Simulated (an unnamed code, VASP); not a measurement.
# Ag in VASP and in the unnamed code

File INCAR:

```
SYSTEM = Ag
ALGO     = Normal         ! electronic algorithm
EDIFF    = 1E-6           ! SCF threshold, eV
ENCUT    = 520            ! plane-wave cutoff, eV
GGA      = PE             ! functional
ISIF     = 2              ! what is computed and relaxed
ISMEAR   = 0              ! smearing method
LASPH    = .True.         ! aspherical terms in the spheres
LCHARG   = .False.        ! write CHGCAR
LREAL    = .False.        ! projectors in reciprocal space
LWAVE    = .False.        ! write WAVECAR
NBANDS   = 12             ! bands
NELM     = 80             ! most SCF steps
PREC     = Accurate       ! precision mode
SIGMA    = 0.15           ! smearing width, eV
```

File KPOINTS:

```
k-points
0
Gamma
  20 20 20
  0 0 0
```

POSCAR

```
Ag
1.0
    0.0000000000      2.1043930000      2.0124535000
    2.1043930000      0.0000000000      2.0124535000
    2.1043930000      2.1043930000      0.0000000000
Ag
1
Direct
    0.0000000000      0.0000000000      0.0000000000
```

Input for the unnamed code:

```yaml
crystal:
  lattice:
    - [0.0, 2.104393, 2.0124535]
    - [2.104393, 0.0, 2.0124535]
    - [2.104393, 2.104393, 0.0]
  atoms:
    - { symbol: Ag, position: [0.0, 0.0, 0.0] }
basis:
  ecutwfc: 420
kpoints:
  mp_grid: { grid: [20, 20, 20] }
hamiltonian:
  xc: pbe
scf:
  occupations: { method: gaussian, width: 0.15 }
output:
  forces: true
  stress: true
  eigenvalues: true
```

Change from the starting cell: strain +0.030 along x and y, -0.015 along z, atoms carried along.

Alike in both runs: task single point; functional PBE; k mesh 20 × 20 × 20; occupations gaussian, width 0.15 eV; no spin polarisation.

|  | VASP | unnamed code |
| --- | --- | --- |
| version | VASP 6.6.1 | unnamed code |
| potentials or method | VASP PAW PBE potentials, release 64 (Ag) | scalar-relativistic, plane waves, PAW |
| plane-wave cutoff (eV) | 520 | 420 |
| valence electrons in the cell | 11 | 19 |

|  | VASP | unnamed code | unnamed code less VASP |
| --- | --- | --- | --- |
| gap on the k mesh at the Fermi level (eV) | none | none | - |
| pressure (GPa) | 0.0 | 0.1 | +0.12 |
| traceless stress, the component that is largest in VASP (GPa) | 0.92 | 0.93 | +0.005 |

A gap of «none» marks a metal or a gap that the smearing closes. VASP's potentials hold 11 valence electrons a cell and the unnamed code's 19, so a difference there can come from the potentials and not from the codes.

Time and hardware:

|  | VASP | unnamed code |
| --- | --- | --- |
| wall time | not given | 7.3 s |
| run on | 1 core | 1 thread |
| processor | Intel Xeon 6975P-C (Granite Rapids) | Intel Xeon Platinum 8259CL (Skylake/Cascade Lake) |
| launch command | `mpirun -np 1 vasp_std > vasp.out` | `dft run input.yaml --threads 1 --pin off --max-ram 2560MiB --backend cpu --events-out ev --progress --plain --runs-dir out` |

Each run was timed once on a shared host, so it is rough. A time includes anything else that the run computed. The unnamed code was a development build. These times show the scale of the cost.
